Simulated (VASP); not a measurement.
Write the native input for VASP 6.6.1 that does the following.

- Task: single point
- Functional: PBEsol
- Potentials or basis: VASP PAW PBE potentials, release 64 (Ru_pv, N)
- Cutoff: 520 eV
- k mesh: 3 × 2 × 3
- Occupations: fermi-dirac, width 0.1 eV
- Spin: no spin polarisation
- Dipole correction: no
- Further INCAR settings: ALGO = Normal; EDIFF = 1e-06; NBANDS = 98

The structure of Ru12N (a cell with a defect) lies in POSCAR:

```
Ru12N
1.0
    5.4000000000      0.0000000000      0.0000000000
   -4.0500000000      7.0148060000      0.0000000000
    0.0000000000      0.0000000000      4.2768000000
Ru N
12 1
Direct
   -0.0346557547      0.0055454135     -0.0360316124
    0.1537520362      0.2308545668      0.4725963337
    0.0036021534      0.3406794144     -0.0109661429
    0.1862205935      0.5438496802      0.4876543210
    0.0118518895      0.6623704205      0.0119248036
    0.1409435582      0.8596531394      0.5045361018
    0.4941478839     -0.0210126980      0.0241301908
    0.7077840192      0.2525515317      0.4817153012
    0.5173570418      0.3507723521      0.0076225215
    0.6811629735      0.5735012486      0.5239431351
    0.5086345337      0.6647225882      0.0242237187
    0.6204172972      0.8713712111      0.4943649458
    0.3576267341      0.1334035467      0.7160961467
```

The input as run:

INCAR

```
SYSTEM = Ru12N
ALGO = Normal ; EDIFF = 1E-6
ENCUT = 520 ; GGA = PS
GGA_COMPAT = .False. ; ISIF = 2
ISMEAR = -1 ; LASPH = .True.
LCHARG = .True. ; LELF = .True.
LREAL = .False. ; LVHAR = .True.
LWAVE = .False. ; NBANDS = 98
NELM = 120 ; PREC = Accurate
SIGMA = 0.1
```

KPOINTS

```
k-points
0
Gamma
  3 2 3
  0 0 0
```

Potentials or basis: VASP PAW PBE potentials, release 64 (Ru_pv, N).

Command:

```console
$ cat potpaw_PBE.64/Ru_pv/POTCAR potpaw_PBE.64/N/POTCAR > POTCAR
$ mpirun -np 1 vasp_std > vasp.out
```

Results of the run:

```yaml
Pressure: 18.4 GPa
Largest_force: 3.322 eV/Å
Band_gap_on_the_k_mesh: zero (an odd number of electrons rules out a gap without spin polarisation)
```

Caveat: the k points lie up to 0.49 Å⁻¹ apart, too coarse for converged energies and pressures of a metal; the atoms stand as in a frame of molecular dynamics; the PAW data sets were made with another functional, which shifts forces and pressure a little.

It took 8.2 min on 1 thread of AMD EPYC 7571 (shared host), peak memory 0.29 GiB.
